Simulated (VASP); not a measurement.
Crystal: Be2CdSe.

```
CELL_PARAMETERS angstrom
3.01947 0.00000 0.00000
-1.50974 2.61494 0.00000
0.00000 0.00000 8.20281
ATOMIC_POSITIONS crystal
Be 0.33333 0.66667 0.67708
Be 0.33333 0.66667 0.32292
Cd 0.33333 0.66667 0.00000
Se 0.66667 0.33333 0.50000
```

The cell was generated, and may not be a known phase.

- Program: VASP 6.6.1
- Task: relaxation of cell and atoms
- Functional: PBE
- Potentials or basis: VASP PAW PBE potentials, release 64 (Be, Cd, Se)
- Cutoff: 600 eV
- k mesh: 7 × 7 × 3
- Occupations: gaussian, width 0.2 eV
- Spin: no spin polarisation

At the start: pressure 8.5 GPa; volume 16.19 Å³/atom.

Q: How do energy, volume and symmetry change on relaxing?

A: Over 7 steps the energy falls by 311.4 meV/atom and the volume is 18.90 Å³/atom (+16.7 %); space group P-6m2 (No. 187, to 0.1 Å) before and after.

The path:
```tsv
step	energy change (eV)	largest force (eV/Å)	pressure (GPa)	volume (Å³)
1	0.0000	0.1891	8.45	64.77
2	-1.0236	0.3611	0.65	72.67
3	-1.1828	0.5749	-1.22	76.74
4	-1.1875	0.6174	-1.41	77.41
5	-1.2340	0.3553	0.00	75.68
6	-1.2382	0.2379	0.64	74.94
7	-1.2454	0.0204	0.10	75.59
```

Final structure:
```yaml
crystal:
  lattice:
    - [3.44529, 0.00000, 0.00000]
    - [-1.72265, 2.98371, 0.00000]
    - [0.00000, 0.00000, 7.35366]
  atoms:
    - { symbol: Be, position: [0.33333, 0.66667, 0.66980] }
    - { symbol: Be, position: [0.33333, 0.66667, 0.33020] }
    - { symbol: Cd, position: [0.33333, 0.66667, 0.00000] }
    - { symbol: Se, position: [0.66667, 0.33333, 0.50000] }
```

Caveat: the volume moved by over 15 % at a fixed basis, so the end points are rough.

Cost: the PBE cell relaxation behind this (4 atoms in its input) took 57 s of wall time on one MPI rank of Intel Xeon 8481C. Launch command: `mpirun -np 1 vasp_std > vasp.out`. The host was shared, so the time is rough.
